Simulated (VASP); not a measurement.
Input of a VASP 6.6.1 run:

INCAR

```
PREC     = Accurate       # precision mode
ENCUT    = 500            # plane-wave cutoff, eV
EDIFF    = 1E-6           # SCF threshold, eV
ISMEAR   = 0              # smearing method
SIGMA    = 0.02           # smearing width, eV
LREAL    = False          # projectors in reciprocal space
LASPH    = True           # aspherical terms in the spheres
NELM     = 120            # most SCF steps
ALGO     = Normal         # electronic algorithm
ISIF     = 2              # what is computed and relaxed
LWAVE    = False          # write WAVECAR
LCHARG   = False          # write CHGCAR
GGA      = PE             # functional
IVDW     = 12             # dispersion correction
NBANDS   = 25             # bands
GGA_COMPAT= False
```

Contents of KPOINTS:

```
regular mesh
0
Gamma
  6 6 6
```

Contents of POSCAR:

```
SiS2
1.0
   -2.7048507274      4.7795282866      2.7635088383
    2.7048507274     -4.7795282866      2.7635088383
    2.7048507274      4.7795282866     -2.7635088383
Si S
2 4
Direct
    0.7500000000      0.7500000000      0.0000000000
    0.2500000000      0.2500000000      0.0000000000
    0.1193582205      0.2168238873      0.3361821078
    0.8806417795      0.7831761127      0.6638178922
    0.6193582205      0.2831761127      0.9025343332
    0.3806417795      0.7168238873      0.0974656668
```

Potentials or basis: VASP PAW PBE potentials, release 64 (Si, S).

Run with:

```console
$ cat potpaw_PBE.64/Si/POTCAR potpaw_PBE.64/S/POTCAR > POTCAR
$ mpirun -np 1 vasp_std > vasp.out
```

Task: What does it give for the dispersion energy per atom?

Result: -0.246 eV.

Task: Predict the largest force.

Result: 0.047 eV/Å.

Task: Estimate the band gap on the k mesh.

Result: 2.66 eV (least direct gap 2.99 eV).

Task: Estimate the pressure.

Result: -0.2 GPa.

Forces on the atoms (eV/Å):
```
Si   0.000  0.000  0.000
Si   0.000  0.000  0.000
S   -0.034 -0.033  0.000
S    0.034  0.033  0.000
S    0.034 -0.033  0.000
S   -0.034  0.033  0.000
```

A k mesh can miss the band edges. Expect the measured gap to be larger: semilocal functionals such as PBE lack the derivative discontinuity.

Cost: the PBE+D3(BJ) single point behind this (6 atoms in its input) took 2.6 min on one MPI rank of AMD EPYC 7R13 (Zen 3). The host was shared with other jobs, which can slow a run.
